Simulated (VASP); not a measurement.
The system is TaC.

```xyz
2
Lattice="0.0000 2.2230 2.2230 2.2230 0.0000 2.2230 2.2230 2.2230 0.0000" Properties=species:S:1:pos:R:3 pbc="T T T"
Ta    0.0000    0.0000    0.0000
C     2.2230    2.2230    2.2230
```

Base run:

```yaml
Program: VASP 6.6.1
Functional: PBE
Potentials_or_basis: VASP PAW PBE potentials, release 64 (Ta_pv, C)
Cutoff: 600 eV
k_mesh: 10 × 10 × 10
Occupations: gaussian, width 0.03 eV
Spin: no spin polarisation
```

Its results: band gap on the k mesh zero (an odd number of electrons rules out a gap without spin polarisation); pressure 7.2 GPa.

**Question.** The run is repeated on the same cell with these changes: occupations from gaussian, width 0.03 eV to methfessel-paxton, width 0.05 eV; hubbard terms from none to Ta d U = 4.0 eV. What comes out?

**Answer.** Band gap on the k mesh zero (an odd number of electrons rules out a gap without spin polarisation); pressure 19.2 GPa.

Caveats: the cell stands under pressure; spin-orbit coupling is left out, which moves the levels of the heavy elements; an odd number of electrons without spin polarisation forces a metal; a magnetic or distorted state may lie lower; U without spin polarisation on a metal has little footing (at least some runs); the U is typed as a test and isn't derived for this compound (at least some runs).

Wall time of the runs with 2 atoms in the input: PBE single point, 32 s; PBE+U single point, 44 s. They ran on one MPI rank of Intel Xeon 8259CL. Launch command: `mpirun -np 1 vasp_std > vasp.out`. Each time covers all that its run computed. The hosts were shared, so the times are rough.
